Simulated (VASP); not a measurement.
# AlN in VASP: a series of runs, part 2 of 2

VASP 6.6.1.

### Step 5. Single point, PBEsol

File INCAR:

```
SYSTEM = AlN
ALGO = Normal
AMIX = 0.1
AMIX_MAG = 0.4
BMIX = 1E-4
BMIX_MAG = 1E-4
DIPOL = 0.5 0.5 0.500
EDIFF = 1E-6
ENCUT = 640
GGA = PS
GGA_COMPAT = .False.
IDIPOL = 3
ISIF = 2
ISMEAR = 0
LASPH = .True.
LCHARG = .False.
LDIPOL = .True.
LREAL = .False.
LWAVE = .False.
NBANDS = 36
NELM = 300
NELMDL = -8
PREC = Accurate
SIGMA = 0.05
```

File KPOINTS:

```
k-points
0
Gamma
  1 1 1
  0 0 0
```

File POSCAR:

```
AlN
1.0
    3.1136926466      0.0000000000      0.0000000000
   -1.5568463233      2.6965369316      0.0000000000
    0.0000000000      0.0000000000     28.0466650089
N Al
6 6
Direct
    0.3333333333      0.6666666667      0.2674114729
    0.6666666667      0.3333333333      0.3562529901
    0.3333333333      0.6666666667      0.4450945074
    0.6666666667      0.3333333333      0.5339360246
    0.3333333333      0.6666666667      0.6227775418
    0.6666666667      0.3333333333      0.7116190591
    0.6666666667      0.3333333333      0.2883809409
    0.3333333333      0.6666666667      0.3772224582
    0.6666666667      0.3333333333      0.4660639754
    0.3333333333      0.6666666667      0.5549054926
    0.6666666667      0.3333333333      0.6437470099
    0.3333333333      0.6666666667      0.7325885271
```

Potentials or basis: VASP PAW PBE potentials, release 64 (N, Al).

Launch:

```console
$ cat potpaw_PBE.64/N/POTCAR potpaw_PBE.64/Al/POTCAR > POTCAR
$ mpirun -np 4 vasp_gam > vasp.out
```

OUTCAR:

```text
SYSTEM = AlN
   AMIX = 0.1
   AMIX_MAG = 0.4
   EDIFF = 1E-6
   ENCUT = 640
   GGA = PS
   ISIF = 2
   ISMEAR = 0
   LASPH = .True.
   LREAL = .False.
   NELM = 300
   NELMDL = -8
   PREC = Accurate

 ion  position               nearest neighbor table
   1  0.333  0.667  0.267-   7 1.89   7 1.89   7 1.89
   2  0.667  0.333  0.356-   8 1.89   8 1.89   8 1.89   7 1.90
   3  0.333  0.667  0.445-   9 1.89   9 1.89   9 1.89   8 1.90
   4  0.667  0.333  0.534-  10 1.89  10 1.89  10 1.89   9 1.90
   5  0.333  0.667  0.623-  11 1.89  11 1.89  11 1.89  10 1.90
   6  0.667  0.333  0.712-  12 1.89  12 1.89  12 1.89  11 1.90
   7  0.667  0.333  0.288-   1 1.89   1 1.89   1 1.89   2 1.90   8 3.07   8 3.07   8 3.07
   8  0.333  0.667  0.377-   2 1.89   2 1.89   2 1.89   3 1.90   9 3.07   9 3.07   9 3.07   7 3.07
                             7 3.07   7 3.07
   9  0.667  0.333  0.466-   3 1.89   3 1.89   3 1.89   4 1.90   8 3.07  10 3.07   8 3.07  10 3.07
                             8 3.07  10 3.07
  10  0.333  0.667  0.555-   4 1.89   4 1.89   4 1.89   5 1.90   9 3.07   9 3.07   9 3.07  11 3.07
[... 237 lines left out ...]

 vacuum level on the upper side and lower side of the slab       (xc-potential included)        -1.237         1.106

  FORCE on cell =-STRESS in cart. coord.  units (eV):
  Direction    XX          YY          ZZ          XY          YZ          ZX
  --------------------------------------------------------------------------------------
  -------------------------------------------------------------------------------------
  Total        7.8348435      7.8348435      8.2488972      0.0000000     -0.0000000      0.0000000
  in kB       53.3061805     53.3061805     56.1232913      0.0000000     -0.0000000      0.0000000
  external PRESSURE =      54.2452174 kB  Pullay stress =       0.0000000 kB

 VOLUME and BASIS-vectors are now :
 -----------------------------------------------------------------------------
  energy-cutoff  :      640.00
  volume of cell :      235.49
      direct lattice vectors                 reciprocal lattice vectors
     3.113692647  0.000000000  0.000000000     0.321162078  0.185423012  0.000000000
    -1.556846323  2.696536932  0.000000000     0.000000000  0.370846024  0.000000000
     0.000000000  0.000000000 28.046665009     0.000000000  0.000000000  0.035654863

 POSITION                                       TOTAL-FORCE (eV/Angst)
 -----------------------------------------------------------------------------------
     -0.00000      1.79769      7.50000        -0.000000      0.000000      2.519084
      1.55685      0.89885      9.99171         0.000000      0.000000      2.873525
     -0.00000      1.79769     12.48342         0.000000      0.000000      2.811158
      1.55685      0.89885     14.97512         0.000000      0.000000      2.732952
     -0.00000      1.79769     17.46683         0.000000     -0.000000      2.625646
      1.55685      0.89885     19.95854        -0.000000     -0.000000      2.195250
      1.55685      0.89885      8.08812        -0.000000      0.000000     -3.897985
     -0.00000      1.79769     10.57983         0.000000      0.000000     -2.914238
      1.55685      0.89885     13.07154         0.000000      0.000000     -2.782910
     -0.00000      1.79769     15.56325         0.000000      0.000000     -2.740331
      1.55685      0.89885     18.05496         0.000000      0.000000     -2.680270
     -0.00000      1.79769     20.54667         0.000000      0.000000     -0.741882
 -----------------------------------------------------------------------------------
    total drift:                                0.000000     -0.000000     -0.007283

  FREE ENERGIE OF THE ION-ELECTRON SYSTEM (eV)
  ---------------------------------------------------
  free  energy   TOTEN  =       -59.1960487369 eV

  energy  without entropy=      -59.1406524293  energy(sigma->0) =      -59.16835058

 vacuum level on the upper side and lower side of the slab         7.003         9.419
```

Wall time 2.2 min (4 MPI ranks of Intel Xeon Platinum 8259CL at 2.50GHz (Skylake/Cascade Lake), shared host); peak memory 0.22 GiB.

Results:

```yaml
Free_energy: -59.1960 eV
Largest_force: 3.898 eV/Å
```

Forces on the atoms (eV/Å):
```
N    0.000  0.000  2.519
N    0.000  0.000  2.874
N    0.000  0.000  2.811
N    0.000  0.000  2.733
N    0.000  0.000  2.626
N    0.000  0.000  2.195
Al   0.000  0.000 -3.898
Al   0.000  0.000 -2.914
Al   0.000  0.000 -2.783
Al   0.000  0.000 -2.740
Al   0.000  0.000 -2.680
Al   0.000  0.000 -0.742
```

Levels at points of the mesh, in eV from the Fermi level:
```tsv
k point	band 22	band 23	band 24	band 25	band 26	band 27
(0.00, 0.00, 0.00)	-0.51	-0.04	-0.04	0.02	2.76	3.80
```

Caveat: the k points lie up to 2.33 Å⁻¹ apart, too coarse for converged energies, forces and pressures; the PAW data sets were made with another functional, which shifts forces and pressure a little.

### Step 6. Overview

```csv
task,cell,k mesh,cutoff (eV),second try,atoms held fixed (from 0),gap on the mesh (eV),largest force (eV/Å)
single point,"a = 3.114, b = 3.114, c = 28.047 Å, angles 90.0, 90.0, 120.0°, 12 atoms, atomic positions A",9 × 9 × 1,640,not_converged,-,none,2.02
single point,"a = 6.227, b = 3.114, c = 23.063 Å, angles 90.0, 90.0, 120.0°, 16 atoms, atomic positions B",5 × 9 × 1,520,-,-,none,2.59
relaxation of the atoms,"atoms relaxed from a = 6.227, b = 3.114, c = 23.063 Å, angles 90.0, 90.0, 120.0°, 16 atoms, atomic positions C",5 × 9 × 1,520,-,"[0, 1, 2, 3, 8, 9, 10, 11]",none,-
single point,"a = 3.114, b = 3.114, c = 28.047 Å, angles 90.0, 90.0, 120.0°, 12 atoms, atomic positions A",1 × 1 × 1,640,not_converged,-,-,3.90
```

Alike in all rows: level PBEsol; potentials or basis VASP PAW PBE potentials, release 64 (N, Al); no spin polarisation; smearing gaussian 0.05 eV.

Caveats: some runs use coarse meshes; the PAW data sets were made with another functional, which shifts forces and pressure a little.

Absolute energies hang on the potentials; compare differences alone.
